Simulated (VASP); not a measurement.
# La3Fe (Fm-3m) in VASP: single point with PBE

Aim: the single point of La3Fe with PBE.

Everything below comes from runs of VASP 6.6.1. Logs are shortened: lines on timing, memory, paths and dates and some standing lists are left out, and cuts for length are marked.

### Step 1. The cell of the first run

The structure is cubic, space group Fm-3m (No. 225). Conventional cell: a = 7.626 Å, b = 7.626 Å, c = 7.626 Å, α = 90.00°, β = 90.00°, γ = 90.00°. La (site symmetry -43m) has 10 La at 3.30 to 3.81 Å and 4 Fe at 3.30 Å within 4.3 Å. La (site symmetry m-3m) has 8 La at 3.30 Å and 6 Fe at 3.81 Å within 4.3 Å. Fe (site symmetry m-3m) has 14 La at 3.30 to 3.81 Å within 4.3 Å.

The cell was generated, and may not be a known phase.

### Step 2. Single point, PBE, collinear spin

Input file INCAR:

```
SYSTEM = La3Fe
ALGO = Normal
EDIFF = 1E-6
ENCUT = 600
GGA = PE
GGA_COMPAT = .False.
ISIF = 2
ISMEAR = 0
ISPIN = 2
LASPH = .True.
LCHARG = .True.
LELF = .True.
LMAXMIX = 6
LORBIT = 11
LREAL = .False.
LVHAR = .True.
LWAVE = .False.
MAGMOM = -0.17 -0.17 -0.17 2.94
NBANDS = 32
NELM = 200
PREC = Accurate
SIGMA = 0.1
```

Input file KPOINTS:

```
k-points
0
Gamma
  10 10 10
  0 0 0
```

Input file POSCAR:

```
La3Fe
1.0
    0.0000000000      3.8130065796      3.8130065796
    3.8130065796      0.0000000000      3.8130065796
    3.8130065796      3.8130065796      0.0000000000
La Fe
3 1
Direct
    0.2500000000      0.2500000000      0.2500000000
    0.7500000000      0.7500000000      0.7500000000
    0.0000000000      0.0000000000      0.0000000000
    0.5000000000      0.5000000000      0.5000000000
```

Potentials or basis: VASP PAW PBE potentials, release 64 (La, Fe).

Launch:

```console
> cat potpaw_PBE.64/La/POTCAR potpaw_PBE.64/Fe/POTCAR > POTCAR
> mpirun -np 1 vasp_std > vasp.out
```

OUTCAR:

```text
SYSTEM = La3Fe
   EDIFF = 1E-6
   ENCUT = 600
   GGA = PE
   ISIF = 2
   ISMEAR = 0
   ISPIN = 2
   LASPH = .True.
   LORBIT = 11
   LREAL = .False.
   NELM = 200
   PREC = Accurate

 ion  position               nearest neighbor table
   1  0.250  0.250  0.250-   3 3.30   3 3.30   3 3.30   3 3.30   4 3.30   4 3.30   4 3.30   4 3.30

   2  0.750  0.750  0.750-   4 3.30   4 3.30   4 3.30   3 3.30   4 3.30   3 3.30   3 3.30   3 3.30

   3  0.000  0.000  0.000-   2 3.30   2 3.30   2 3.30   1 3.30   2 3.30   1 3.30   1 3.30   1 3.30

   4  0.500  0.500  0.500-   1 3.30   1 3.30   1 3.30   1 3.30   2 3.30   2 3.30   2 3.30   2 3.30

  LATTYP: Found a face centered cubic cell.
 ALAT       =     7.6260131592

  Lattice vectors:

 A1 = (   0.0000000000,   3.8130065796,   3.8130065796)
 A2 = (   3.8130065796,   0.0000000000,   3.8130065796)
 A3 = (   3.8130065796,   3.8130065796,   0.0000000000)

Analysis of symmetry for initial positions (statically):
=====================================================================
 Subroutine PRICEL returns:
 Original cell was already a primitive cell.

 Routine SETGRP: Setting up the symmetry group for a
 face centered cubic supercell.

 Subroutine GETGRP returns: Found 48 space group operations
 (whereof 48 operations were pure point group operations)
 out of a pool of 48 trial point group operations.

The static configuration has the point symmetry O_h .

Analysis of symmetry for dynamics (positions and initial velocities):
=====================================================================
 Subroutine PRICEL returns:
 Original cell was already a primitive cell.

 Routine SETGRP: Setting up the symmetry group for a
 face centered cubic supercell.

 Subroutine GETGRP returns: Found 48 space group operations
 (whereof 48 operations were pure point group operations)
 out of a pool of 48 trial point group operations.

The dynamic configuration has the point symmetry O_h .

Analysis of structural, dynamic, and magnetic symmetry:
=====================================================================
 Subroutine PRICEL returns:
 Original cell was already a primitive cell.

 Routine SETGRP: Setting up the symmetry group for a
 face centered cubic supercell.

 Subroutine GETGRP returns: Found 48 space group operations
 (whereof 48 operations were pure point group operations)
 out of a pool of 48 trial point group operations.

The overall configuration has the point symmetry O_h .

 Subroutine INISYM returns: Found 48 space group operations
 (whereof 48 operations are pure point group operations),
 and found     1 'primitive' translations

----------------------------------------------------------------------------------------

                                     Primitive cell

  volume of cell :     110.8748

  direct lattice vectors                    reciprocal lattice vectors
     0.000000000  3.813006580  3.813006580    -0.131130117  0.131130117  0.131130117
     3.813006580  0.000000000  3.813006580     0.131130117 -0.131130117  0.131130117
     3.813006580  3.813006580  0.000000000     0.131130117  0.131130117 -0.131130117

  length of vectors
     5.392405618  5.392405618  5.392405618     0.227124026  0.227124026  0.227124026

  position of ions in fractional coordinates (direct lattice)
     0.250000000  0.250000000  0.250000000
     0.750000000  0.750000000  0.750000000
     0.000000000  0.000000000  0.000000000
     0.500000000  0.500000000  0.500000000

  ion indices of the primitive-cell ions
   primitive index   ion index
                 1           1
                 2           2
                 3           3
                 4           4

----------------------------------------------------------------------------------------

 KPOINTS: k-points

Automatic generation of k-mesh.
 Grid dimensions read from file:
 generate k-points for:   10   10   10

 Generating k-lattice:

  Cartesian coordinates                     Fractional coordinates (reciprocal lattice)
    -0.013113012  0.013113012  0.013113012     0.100000000  0.000000000  0.000000000
     0.013113012 -0.013113012  0.013113012     0.000000000  0.100000000  0.000000000
     0.013113012  0.013113012 -0.013113012     0.000000000  0.000000000  0.100000000

  Length of vectors
     0.022712403  0.022712403  0.022712403

  Shift w.r.t. Gamma in fractional coordinates (k-lattice)
     0.000000000  0.000000000  0.000000000

 Subroutine IBZKPT returns following result:
 ===========================================

 Found     47 irreducible k-points:

 Following reciprocal coordinates:
            Coordinates               Weight
  0.000000  0.000000  0.000000      1.000000
  0.100000  0.000000  0.000000      8.000000
  0.200000  0.000000  0.000000      8.000000
  0.300000  0.000000  0.000000      8.000000
  0.400000  0.000000  0.000000      8.000000
  0.500000  0.000000  0.000000      4.000000
[... 16 lines left out ...]
  0.300000  0.300000  0.000000      6.000000
  0.400000  0.300000  0.000000     24.000000
 [... further k-points ...]
   k-points           NKPTS =     47   k-points in BZ     NKDIM =     47   number of bands    NBANDS=     32
   number of dos      NEDOS =    301   number of ions     NIONS =      4
   total plane-waves  NPLWV = 110592
   dimension x,y,z NGX =    48 NGY =   48 NGZ =   48
   dimension x,y,z NGXF=    96 NGYF=   96 NGZF=   96
   ions per type =               3   1
   NGX,Y,Z   is equivalent  to a cutoff of  14.80, 14.80, 14.80 a.u.
   NGXF,Y,Z  is equivalent  to a cutoff of  29.60, 29.60, 29.60 a.u.
 SYSTEM =  La3Fe
   PREC   = accura    normal or accurate (medium, high low for compatibility)
   ISTART =      0    job   : 0-new  1-cont  2-samecut
   ICHARG =      2    charge: 1-file 2-atom 10-const
   ISPIN  =      2    spin polarized calculation?
   LNONCOLLINEAR =      F non collinear calculations
   LSORBIT =      F    spin-orbit coupling
   LASPH  =      T    aspherical Exc in radial PAW
   ENCUT  =  600.0 eV  44.10 Ry    6.64 a.u.  10.77 10.77 10.77*2*pi/ulx,y,z
   NELM   =    200;   NELMIN=  2; NELMDL= -5     # of ELM steps
   EDIFF  = 0.1E-05   stopping-criterion for ELM
   LREAL  =      F    real-space projection
   EDIFFG = 0.1E-04   stopping-criterion for IOM
   NSW    =      0    number of steps for IOM
   IBRION =     -1    ionic relax: 0-MD 1-quasi-New 2-CG
   NFREE  =      0    steps in history (QN), initial steepest desc. (CG)
   ISIF   =      2    stress and relaxation
   ISYM   =      2    0-nonsym 1-usesym 2-fastsym
   POTIM  = 0.5000    time-step for ionic-motion
   TEBEG  =    0.0;   TEEND  =   0.0 temperature during run
   PSTRESS=    0.0 pullay stress
   NELECT =      41.0000    total number of electrons
   NUPDOWN=      -1.0000    fix difference up-down
   EMIN   =  10.00;   EMAX   =-10.00  energy-range for DOS
   EFERMI =   0.00;   METHOD = LEGACY
   ISMEAR =     0;   SIGMA  =   0.10  broadening in eV -4-tet -1-fermi 0-gaus
   EFERMI_NEDOS =   21; number of points for ismear=-14 and -15
   IALGO  =     38    algorithm
   IMIX   =      4    mixing-type and parameters
     AMIX     =   0.40;   BMIX     =  1.00
     AMIX_MAG =   1.60;   BMIX_MAG =  1.00
  volume/ion in A,a.u.               =      27.72       187.05
  Fermi-wavevector in a.u.,A,eV,Ry     =   1.175056  2.220534 18.786334  1.380757
  Thomas-Fermi vector in A             =   2.311443
   LORBIT       =     11    0 simple, 1 ext, 2 COOP (PROOUT), +10 PAW based schemes
   GGA     = PE    functional components
   LHFCALC =     F    Hartree Fock is set to
   AEXX    =    0.0000 exact exchange contribution
   IVDW    =     0    specifies the selected vdW correction
   LEPSILON=     F    determine dielectric tensor
   LRPA    =     F    only Hartree local field effects (RPA)
 spin polarized calculation
 Gauss-broadening in eV      SIGMA  =   0.10
  energy-cutoff  :      600.00
  volume of cell :      110.87
 maximum number of plane-waves:      3721
 NGX is ok and might be reduce to    48

 number of electron      41.0000001 magnetization       0.1039283

 number of electron      41.0000001 magnetization      -0.0038339

 Free energy of the ion-electron system (eV)
  ---------------------------------------------------
  ext. energy  EPLUGINS =         0.00000000
  ---------------------------------------------------
  free energy    TOTEN  =       -20.96195425 eV

  energy without entropy =      -20.91744935  energy(sigma->0) =      -20.93970180

 E-fermi :   8.4879     XC(G=0): -10.3844

 val. band max:        8.4849854443   @ k =   0.3000   0.2000   0.0000
 cond. band min:       8.4892595618   @ k =   0.4000   0.3000   0.0000
 fundamental gap:      0.0042741174
 Fermi energy:         8.4878933818

 spin component 1

 k-point     1 :       0.0000    0.0000    0.0000
  band No.  band energies     occupation
      1     -24.4239      1.00000
      2     -23.7739      1.00000
      3     -23.6744      1.00000
      4      -8.5173      1.00000
      5      -8.5173      1.00000
      6      -8.5173      1.00000
[... 829 lines left out ...]
     31      10.4929      0.00000
     32      10.6466      0.00000

 [... further k-points ...]

 spin component 2

 k-point     1 :       0.0000    0.0000    0.0000
  band No.  band energies     occupation
      1     -24.4241      1.00000
      2     -23.7740      1.00000
      3     -23.6745      1.00000
      4      -8.5176      1.00000
      5      -8.5176      1.00000
      6      -8.5176      1.00000
[... 829 lines left out ...]
     31      10.4927      0.00000
     32      10.6465      0.00000

 [... further k-points ...]

------------------------ aborting loop because EDIFF is reached ----------------------------------------

  FORCE on cell =-STRESS in cart. coord.  units (eV):
  Direction    XX          YY          ZZ          XY          YZ          ZX
  --------------------------------------------------------------------------------------
  -------------------------------------------------------------------------------------
  Total       -1.4914411     -1.4914411     -1.4914411      0.0000000      0.0000000      0.0000000
  in kB      -21.5518246    -21.5518246    -21.5518246      0.0000000      0.0000000      0.0000000
  external PRESSURE =     -21.5518246 kB  Pullay stress =       0.0000000 kB

 VOLUME and BASIS-vectors are now :
 -----------------------------------------------------------------------------
  energy-cutoff  :      600.00
  volume of cell :      110.87
      direct lattice vectors                 reciprocal lattice vectors
     0.000000000  3.813006580  3.813006580    -0.131130117  0.131130117  0.131130117
     3.813006580  0.000000000  3.813006580     0.131130117 -0.131130117  0.131130117
     3.813006580  3.813006580  0.000000000     0.131130117  0.131130117 -0.131130117

 POSITION                                       TOTAL-FORCE (eV/Angst)
 -----------------------------------------------------------------------------------
      1.90650      1.90650      1.90650        -0.000000     -0.000000      0.000000
      5.71951      5.71951      5.71951         0.000000      0.000000     -0.000000
      0.00000      0.00000      0.00000         0.000000     -0.000000      0.000000
      3.81301      3.81301      3.81301         0.000000     -0.000000      0.000000
 -----------------------------------------------------------------------------------
    total drift:                               -0.000000     -0.000000     -0.000000

  FREE ENERGIE OF THE ION-ELECTRON SYSTEM (eV)
  ---------------------------------------------------
  free  energy   TOTEN  =       -20.9619542476 eV

  energy  without entropy=      -20.9174493536  energy(sigma->0) =      -20.93970180

 total charge

# of ion       s       p       d       f       tot
--------------------------------------------------
    1        2.066   5.539   0.978   0.122   8.705
    2        2.066   5.539   0.978   0.122   8.705
    3        2.036   5.539   1.070   0.170   8.814
    4        0.393   0.216   6.224   0.000   6.833
--------------------------------------------------
tot          6.560  16.832   9.250   0.415  33.057

 magnetization (x)

# of ion       s       p       d       f       tot
--------------------------------------------------
    1       -0.000   0.000  -0.000  -0.000  -0.000
    2       -0.000   0.000  -0.000  -0.000  -0.000
    3       -0.000   0.000  -0.000  -0.000  -0.000
    4       -0.000  -0.000  -0.001   0.000  -0.001
--------------------------------------------------
tot         -0.000  -0.000  -0.002  -0.000  -0.002
```

Run time: 14 min. Hardware: 1 thread of Intel Xeon 6975P-C (Granite Rapids), shared host; peak memory 0.62 GiB.

Results:

* Free energy: -20.9620 eV
* Pressure: -2.2 GPa
* Net moment: 0.00 μB per cell
* Valence electrons inside the program's atomic spheres: La 8.71, 8.81 (each value once); Fe 6.83

Caveat: the moments typed at the start vanished in this run; spin-orbit coupling is left out, which moves the levels of the heavy elements.
